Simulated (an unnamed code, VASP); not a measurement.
# SnTe: VASP beside the unnamed code

```
Sn Te
1.0
     3.86257    0.00000    0.00000
    -1.93128    3.34508    0.00000
     0.00000    0.00000    6.16537
Sn Te
1 1
Direct
  0.66667 0.33333 0.00000
  0.00000 0.00000 0.50000
```

Change from the starting cell: species swapped into the TbSm type (P-6m2, No. 187).

Alike in both runs: task relaxation of cell and atoms; functional PBE; k mesh 6 × 6 × 4; occupations gaussian, width 0.1 eV; no spin polarisation.

|  | VASP | unnamed code |
| --- | --- | --- |
| version | VASP 6.6.1 | unnamed code |
| potentials or method | VASP PAW PBE potentials, release 64 (Sn_d, Te), cutoff 600 eV | scalar-relativistic, plane waves, PAW |
| valence electrons in the cell | 20 | 30 |

```tsv
	VASP	unnamed code	unnamed code less VASP
gap on the k mesh at the Fermi level, each at its own relaxed structure (eV)	none	none	-
relaxed volume (Å³/atom)	28.79	28.87	+0.080
relaxed cell length with the largest relative difference (Å)	3.415	3.422	+0.0065
```

A gap of «none» marks a metal or a gap that the smearing closes. VASP's potentials hold 20 valence electrons a cell and the unnamed code's 30, so a difference there can come from the potentials and not from the codes.

Neither program's run includes spin-orbit coupling. Noted on VASP's run: the volume moved by over 15 %.

Run times:

- unnamed code: 22 s of wall time on 1 thread of an Arm Neoverse V1, started by `dft run input.yaml --threads 1 --pin off --max-ram 2560MiB --backend cpu --events-out ev --progress --plain --runs-dir out`.

Each run was timed once on a host shared with other jobs, which can slow it. The unnamed code's time covers its whole relaxation, of 6 steps. The unnamed code was a development build. These times show the scale of the cost.
